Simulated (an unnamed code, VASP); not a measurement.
# One calculation of Ta, two programs

INCAR

```
SYSTEM = Ta
  PREC = Accurate
  ENCUT = 520
  EDIFF = 1E-7
  ISMEAR = 0
  SIGMA = 0.15
  LREAL = .FALSE.
  LASPH = .TRUE.
  NELM = 100
  ALGO = Fast
  ISIF = 2
  LWAVE = .FALSE.
  LCHARG = .FALSE.
  GGA = PE
  NBANDS = 12
```

KPOINTS

```
regular mesh
0
G
  26 26 26
  0 0 0
```

POSCAR

```
Ta
1.0
   -1.5930190273      1.5930190273      1.5930190273
    1.5930190273     -1.5930190273      1.5930190273
    1.5930190273      1.5930190273     -1.5930190273
Ta
1
Direct
    0.0000000000      0.0000000000      0.0000000000
```

Input for the unnamed code:

```yaml
crystal:
  lattice:
    - [-1.5930190273, 1.5930190273, 1.5930190273]
    - [1.5930190273, -1.5930190273, 1.5930190273]
    - [1.5930190273, 1.5930190273, -1.5930190273]
  atoms:
    - { symbol: Ta, position: [0.0, 0.0, 0.0] }
basis:
  ecutwfc: 420
kpoints:
  mp_grid: { grid: [26, 26, 26] }
hamiltonian:
  xc: pbe
scf:
  occupations: { method: gaussian, width: 0.15 }
output:
  forces: true
  stress: true
  eigenvalues: true
```

Change from the starting cell: strain -0.040 along x and y, -0.040 along z, atoms carried along.

Alike in both runs: task single point; functional PBE; k mesh 26 × 26 × 26; occupations gaussian, width 0.15 eV; no spin polarisation.

|  | VASP | unnamed code |
| --- | --- | --- |
| version | VASP 6.6.1 | unnamed code |
| potentials or method | VASP PAW PBE potentials, release 64 (Ta_pv) | scalar-relativistic, plane waves, PAW |
| plane-wave cutoff (eV) | 520 | 420 |
| valence electrons in the cell | 11 | 13 |

The unnamed code gave:

- gap on the k mesh at the Fermi level (eV): none
- pressure (GPa): 30.2

Estimate VASP's values.

gap on the k mesh at the Fermi level (eV): none; pressure (GPa): 30.5.

A gap of «none» marks a metal or a gap that the smearing closes. Both programs put the cell under a high pressure, so it lies far from rest at this level. VASP's potentials hold 11 valence electrons a cell and the unnamed code's 13, so a difference there can come from the potentials and not from the codes.

Spin-orbit coupling is off throughout.

Run times:

- unnamed code: 5.6 s of wall time on 2 threads of an Intel Xeon at 2.5 GHz (Skylake/Cascade Lake), started by `dft run input.yaml --threads 2 --pin off --max-ram 5120MiB --backend cpu --events-out ev --progress --plain --runs-dir out`.

Each time is that of a single run on a shared host, so it is rough. A time includes anything else that the run computed. The unnamed code was a development build.
